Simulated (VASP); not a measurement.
The system is AlCu3.

```xyz
4
Lattice="3.9700 0.0000 0.0000 0.0000 3.9700 0.0000 0.0000 0.0000 3.9700" Properties=species:S:1:pos:R:3 pbc="T T T"
Al    0.0000    0.0000    0.0000
Cu    1.9850    0.0000    0.0000
Cu    0.0000    0.0000    1.9850
Cu    0.0000    1.9850    0.0000
```

- Program: VASP 6.6.1
- Task: relaxation of cell and atoms
- Functional: PBEsol
- Potentials or basis: VASP PAW PBE potentials, release 64 (Al, Cu)
- Cutoff: 600 eV
- k mesh: 5 × 5 × 5
- Occupations: gaussian, width 0.05 eV
- Spin: no spin polarisation

At the start: pressure 39.0 GPa; volume 15.64 Å³/atom.

Problem. Where does the relaxation end?

Solution. Over 4 steps the energy falls by 676.4 meV/atom and the volume is 23.57 Å³/atom (+50.7 %); space group Pm-3m (No. 221, to 0.1 Å) before and after.

Step by step:
```
step  energy change (eV)  largest force (eV/Å)  pressure (GPa)  volume (Å³)
   1              0.0000                0.0000           39.03        62.57
   2             -2.5946                0.0000           -3.33       103.81
   3             -2.7033                0.0000            0.66        92.66
   4             -2.7056                0.0000           -0.12        94.29
```

Final structure:
```xyz
4
Lattice="4.5514 0.0000 0.0000 0.0000 4.5514 0.0000 0.0000 0.0000 4.5514" Properties=species:S:1:pos:R:3 pbc="T T T"
Al    0.0000    0.0000    0.0000
Cu    2.2757    0.0000    0.0000
Cu    0.0000    0.0000    2.2757
Cu    0.0000    2.2757    0.0000
```

Caveat: the volume moved by over 15 % at a fixed basis, so the end points are rough; the PAW data sets were made with another functional, which shifts forces and pressure a little.

Time and hardware: the PBEsol cell relaxation behind this (4 atoms in its input) took 2.3 min (wall time) on one MPI rank of Intel Xeon (Emerald Rapids). Command: `mpirun -np 1 vasp_std > vasp.out`. The host was shared, so the time is rough.
